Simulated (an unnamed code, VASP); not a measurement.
Si5NiO12: VASP beside the unnamed code

File INCAR:

```
SYSTEM = Si5NiO12
  PREC = Accurate
  ENCUT = 520
  EDIFF = 1E-7
  ISMEAR = 0
  SIGMA = 0.05
  LREAL = Auto
  LASPH = .TRUE.
  NELM = 150
  ALGO = Normal
  ISIF = 2
  LWAVE = .FALSE.
  LCHARG = .TRUE.
  ISPIN = 2
  MAGMOM = 2.13 0 0 0 0 0 0.38 0.01 0.32 0.03 0.03 0.03 0.05 0.01 0.35 0.01 0.37 0
  LORBIT = 11
  LMAXMIX = 4
  LDAU = .TRUE.
  LDAUTYPE = 2
  LDAUL = 2 -1 -1
  LDAUU = 5 0 0
  LDAUJ = 0 0 0
  LDAUPRINT = 1
  GGA = PS
  LVHAR = .TRUE.
  NBANDS = 70
  KPAR = 4
```

The input KPOINTS:

```
regular mesh
0
G
  4 4 3
  0 0 0
```

Contents of POSCAR:

```
Si5NiO12
1.0
    9.8327200000      0.0000000000      0.0000000000
   -2.4581800000      4.2576927000      0.0000000000
    0.0000000000      0.0000000000      5.4084000000
Ni Si O
1 5 12
Direct
    0.2276730509      0.0167602132      0.6729315115
    0.7327447177      0.9822286950      0.6596868457
    0.9955031988      0.4569620289      0.3361602475
    0.5019566314      0.4560873913      0.3242791530
    0.2723466675      0.5663218984      0.0193944739
    0.7693824824      0.5215083281      0.9891612292
    0.2005962525      0.3375042496      0.7777810626
    0.7047173918      0.2536846634      0.7758837011
    0.3643616813      0.1172396500      0.4218935507
    0.8583674432      0.1173683190      0.4332581123
    0.4353541174      0.5941417731      0.1126439093
    0.9334413600      0.5751193706      0.1041009841
    0.1428784063      0.4226063247      0.2408122776
    0.6414641766      0.4105526909      0.2103090048
    0.0409574612      0.7049881868      0.5639303615
    0.5676724717      0.7039345913      0.5531612583
    0.3062425160      0.9129617074      0.9362867776
    0.7998856691      0.8507141800      0.8740508076
```

Input for the unnamed code:

```yaml
crystal:
  lattice:
    - [9.83272, 0.0, 0.0]
    - [-2.45818, 4.2576927, 0.0]
    - [0.0, 0.0, 5.4084]
  atoms:
    - { symbol: Ni, position: [0.2276730509, 0.0167602132, 0.6729315115], spin: 4.0 }
    - { symbol: Si, position: [0.7327447177, 0.982228695, 0.6596868457] }
    - { symbol: Si, position: [0.9955031988, 0.4569620289, 0.3361602475] }
    - { symbol: Si, position: [0.5019566314, 0.4560873913, 0.324279153] }
    - { symbol: Si, position: [0.2723466675, 0.5663218984, 0.0193944739] }
    - { symbol: Si, position: [0.7693824824, 0.5215083281, 0.9891612292] }
    - { symbol: O, position: [0.2005962525, 0.3375042496, 0.7777810626] }
    - { symbol: O, position: [0.7047173918, 0.2536846634, 0.7758837011] }
    - { symbol: O, position: [0.3643616813, 0.11723965, 0.4218935507] }
    - { symbol: O, position: [0.8583674432, 0.117368319, 0.4332581123] }
    - { symbol: O, position: [0.4353541174, 0.5941417731, 0.1126439093] }
    - { symbol: O, position: [0.93344136, 0.5751193706, 0.1041009841] }
    - { symbol: O, position: [0.1428784063, 0.4226063247, 0.2408122776] }
    - { symbol: O, position: [0.6414641766, 0.4105526909, 0.2103090048] }
    - { symbol: O, position: [0.0409574612, 0.7049881868, 0.5639303615] }
    - { symbol: O, position: [0.5676724717, 0.7039345913, 0.5531612583] }
    - { symbol: O, position: [0.306242516, 0.9129617074, 0.9362867776] }
    - { symbol: O, position: [0.7998856691, 0.85071418, 0.8740508076] }
basis:
  ecutwfc: 420
  ecutrho_ratio: 4
kpoints:
  mp_grid: { grid: [4, 4, 3] }
hamiltonian:
  xc: pbesol
  hubbard:
    sites:
      - { site: 0, l: d, u_eff: 5.0, starting_ns: [{ spin: up, occupation_matrix: s0up }, { spin: down, occupation_matrix: s0down }] }
    occupation_matrices:
      s0up:
        matrix:
          - [0.97, 0.0, 0.0, 0.0, 0.0]
          - [0.0, 0.97, 0.0, 0.0, 0.0]
          - [0.0, 0.0, 0.97, 0.0, 0.0]
          - [0.0, 0.0, 0.0, 0.97, 0.0]
          - [0.0, 0.0, 0.0, 0.0, 0.97]
      s0down:
        matrix:
          - [0.02, 0.0, 0.0, 0.0, 0.0]
          - [0.0, 0.02, 0.0, 0.0, 0.0]
          - [0.0, 0.0, 0.02, 0.0, 0.0]
          - [0.0, 0.0, 0.0, 0.97, 0.0]
          - [0.0, 0.0, 0.0, 0.0, 0.02]
    ns_hold: { iters: 12 }
scf:
  occupations: { method: gaussian, width: 0.05 }
  lower_state_search: "off"
  max_iter: 150
output:
  forces: true
  stress: true
  eigenvalues: true
  populations: true
  hubbard: { sites: [{ site: 0, l: d }] }
  write_density: true
  write_potential: true
  elf: true
  volumetric_format: npy
magnetization:
  spin_polarized: true
```

Alike in both runs: task single point; functional PBEsol; k mesh 4 × 4 × 3; occupations gaussian, width 0.05 eV; collinear spin; Hubbard terms Ni d U = 5.0 eV.

|  | VASP | unnamed code |
| --- | --- | --- |
| version | VASP 6.6.1 | unnamed code |
| potentials or method | VASP PAW PBE potentials, release 64 (Ni, Si, O) | scalar-relativistic, plane waves, PAW |
| plane-wave cutoff (eV) | 520 | 420 |
| valence electrons in the cell | 102 | 110 |

VASP gave:

```
gap on the k mesh at the Fermi level (eV)                     : 0.10
least direct gap on the mesh (eV)                             : 0.11
pressure (GPa)                                                : 0.8
traceless stress, the component that is largest in VASP (GPa) : -0.62
rms of the force components (eV/Å)                            : 0.214
net moment per atom (μB)                                      : 0.22
size of the moment on the site where the two differ most (μB) : 2.10
```

**Question.** Which values does the unnamed code return?

**Answer.** gap on the k mesh at the Fermi level (eV): 0.07; least direct gap on the mesh (eV): 0.08; pressure (GPa): 1.4; traceless stress, the component that is largest in VASP (GPa): -0.60; rms of the force components (eV/Å): 0.009; net moment per atom (μB): 0.22; size of the moment on the site where the two differ most (μB): 1.93.

VASP's potentials were made for PBE, not for PBEsol. Site moments also hang on the region over which each program counts them. The programs project onto different local orbitals, so the same U acts differently, and such runs can settle in different states. Atom by atom the forces differ by 0.214 eV/Å (rms over components). VASP's potentials hold 102 valence electrons a cell and the unnamed code's 110, so a difference there can come from the potentials and not from the codes. The unnamed code's warnings: specified occupation not kept.

Cost of the runs:

- unnamed code: 48 s of wall time on 8 threads of an Arm Neoverse V2, started by `dft run input.yaml --threads 8 --pin off --max-ram 16384MiB --backend cpu --events-out ev --progress --plain --runs-dir out`.

Each run was timed once on a host shared with other jobs, which can slow it. A run may also have computed things that aren't shown. The unnamed code was a development build. These times show the scale of the cost.
